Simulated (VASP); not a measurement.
Input of a VASP 6.6.1 run:

Contents of INCAR:

```
SYSTEM = CaPd
PREC = Accurate
ENCUT = 520
EDIFF = 1E-7
ISMEAR = 0
SIGMA = 0.1
LREAL = .False.
LASPH = .True.
NELM = 80
ALGO = Normal
ISIF = 2
LWAVE = .False.
LCHARG = .True.
GGA = CA
LELF = .True.
LVHAR = .True.
NBANDS = 17
```

Contents of KPOINTS:

```
Automatic mesh
0
Gamma
  6 6 6
  0 0 0
```

POSCAR

```
CaPd
1.0
    3.5207125099     -0.0735370282     -0.0606885140
   -0.0735370282      3.5270119757      0.0003494157
   -0.0606885140      0.0003494157      3.4599940460
Ca Pd
1 1
Direct
    0.0114200000      0.9842000000      0.0334400000
    0.5180900000      0.5085300000      0.4908600000
```

Potentials or basis: VASP PAW LDA potentials, release 64 (Ca_sv, Pd).

Command:

```console
$ cat potpaw_LDA.64/Ca_sv/POTCAR potpaw_LDA.64/Pd/POTCAR > POTCAR
$ mpirun -np 1 vasp_std > vasp.out
```

Task: Predict the band gap on the k mesh.

Result: Zero (bands 10 and 11 overlap by 0.80 eV).

Task: What does it give for the largest force?

Result: 0.376 eV/Å.

Task: Estimate the pressure.

Result: -3.5 GPa.

Stress tensor (GPa, compression positive):
```
-2.98  1.09  0.71
 1.09 -3.15 -0.15
 0.71 -0.15 -4.42
```

Caveat: the cell stands under tension.

Run time: the LDA single point behind this (2 atoms in its input) needed 55 s of wall time on one MPI rank of Intel Xeon Platinum 8259CL (Skylake/Cascade Lake). The host was shared with other jobs.
